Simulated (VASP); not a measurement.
**Ga2AsP: single point with r2SCAN**

The system is Ga2AsP.

```
P Ga As
1.0
     4.00843    0.00000    0.00000
     0.00000    4.00843    0.00000
     0.00000    0.00000    5.66210
P Ga As
1 2 1
Direct
  0.00000 0.00000 0.00000
  0.00000 0.50000 0.75853
  0.50000 0.00000 0.24147
  0.50000 0.50000 0.50000
```

```yaml
Program: VASP 6.6.1
Task: single point
Functional: r2SCAN
Potentials_or_basis: VASP PAW PBE potentials, release 64 (P, Ga_d, As)
Cutoff: 520 eV
k_mesh: 6 × 6 × 4
Occupations: gaussian, width 0.01 eV
Spin: no spin polarisation
```

| Item | Value |
| --- | --- |
| Pressure | -4.1 GPa |
| Largest force | 0.016 eV/Å |
| Band gap on the k mesh | 1.10 eV |

Forces in eV/Å, atoms in the order of the input:
```
P    0.000  0.000  0.000
Ga   0.000  0.000 -0.016
Ga   0.000  0.000  0.016
As   0.000  0.000  0.000
```

Levels at points of the mesh, in eV from the valence-band top:
```tsv
k point	band 16	band 17	band 18	band 19	band 20	band 21
(0.00, 0.00, 0.00)	-0.03	0.00	0.00	1.10	1.93	1.97
(0.50, 0.00, 0.00)	-3.21	-1.47	-0.92	2.90	3.36	5.84
(0.50, 0.50, 0.00)	-2.59	-2.59	-2.48	1.67	2.03	2.03
(0.00, 0.00, 0.50)	-1.89	-1.38	-1.38	2.14	2.54	3.63
(0.50, 0.00, 0.50)	-1.13	-1.09	-0.83	1.45	1.48	4.79
(0.50, 0.50, 0.50)	-3.41	-3.25	-3.21	4.84	4.84	4.95
```

Wall time 3.5 min on 1 thread of Intel(R) Xeon(R) 6975P-C (Granite Rapids) (shared host), peak memory 0.23 GiB.

Caveat: the cell stands under tension; the PAW data sets were made with another functional, which shifts forces and pressure a little. A k mesh can miss the band edges.
